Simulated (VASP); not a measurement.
A run of VASP 6.6.1 is set up as follows.

Contents of INCAR:

```
ALGO = Normal ; EDIFF = 1E-7
ENCUT = 520 ; GGA = PE
ISIF = 2 ; ISMEAR = 0
LASPH = True ; LCHARG = True
LELF = True ; LREAL = False
LVHAR = True ; LWAVE = False
NBANDS = 32 ; NELM = 60
PREC = Accurate ; SIGMA = 0.1
```

KPOINTS

```
k-points
0
Gamma
  4 4 6
```

POSCAR

```
Tm2N
1.0
    2.3624335700     -3.8629715100      0.0000000000
    2.3624335700      3.8629715100      0.0000000000
    0.0000000000      0.0000000000      3.6066471000
Tm N
2 1
Direct
    0.3043572400      0.6956427600      0.0000000000
    0.6956427600      0.3043572400      0.0000000000
    0.0000000000      0.0000000000      0.0000000000
```

Potentials or basis: VASP PAW PBE potentials, release 64 (Tm, N).

Command:

```sh
$ cat potpaw_PBE.64/Tm/POTCAR potpaw_PBE.64/N/POTCAR > POTCAR
$ mpirun -np 1 vasp_std > vasp.out
```

Question: Estimate the pressure.

Answer: -2.6 GPa.

Question: Predict the band gap on the k mesh.

Answer: Zero (an odd number of electrons rules out a gap without spin polarisation).

Question: Predict the largest force.

Answer: 0.765 eV/Å.

Stress tensor (GPa, compression positive):
```
  5.37   0.00   0.00
  0.00 -14.30   0.00
  0.00   0.00   1.01
```

Caveat: the k points lie up to 0.39 Å⁻¹ apart, too coarse for converged energies and pressures of a metal; spin-orbit coupling is left out, which moves the levels of the heavy elements; the run has no spin polarisation; semilocal functionals describe open f shells poorly, which spoils levels, moments and volumes. With open d or f shells a metallic result of PBE can be an artefact of self-interaction; +U or a hybrid may open a gap.

Timing: the PBE single point behind this (3 atoms in its input) needed 1.9 min of wall time on one MPI rank of Intel Xeon 6975P-C (Granite Rapids). The host was shared with other jobs.
